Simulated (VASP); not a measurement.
A run of VASP 6.6.1:

Contents of INCAR:

```
  PREC = Accurate
  ENCUT = 600
  EDIFF = 1E-7
  ISMEAR = 0
  SIGMA = 0.1
  LREAL = F
  LASPH = T
  NELM = 100
  ALGO = Normal
  ISIF = 3
  LWAVE = F
  LCHARG = F
  GGA = PE
  IBRION = 2
  NSW = 90
  EDIFFG = -0.04
```

File KPOINTS:

```
Automatic mesh
0
Gamma
  6 6 6
```

POSCAR

```
CdSe
1.0
   -2.5120951700      2.5120951700      2.2249946100
    2.5120951700     -2.5120951700      2.2249946100
    2.5120951700      2.5120951700     -2.2249946100
Cd Se
1 1
Direct
    0.5000000000      0.5000000000      0.0000000000
    0.0000000000      0.0000000000      0.0000000000
```

Potentials or basis: VASP PAW PBE potentials, release 64 (Cd, Se).

Launch:

```sh
$ cat potpaw_PBE.64/Cd/POTCAR potpaw_PBE.64/Se/POTCAR > POTCAR
$ mpirun -np 1 vasp_std > vasp.out
```

Hardware: 1 thread of Intel(R) Xeon(R) 6975P-C (Granite Rapids), with other jobs on the host.

Question: How long does it take, and how much memory?

Answer: Run time: 2.4 min on 1 thread of Intel(R) Xeon(R) 6975P-C (Granite Rapids) (shared host), peak memory 0.24 GiB. Counts: scf iterations 156, k points 30, ion steps 16.
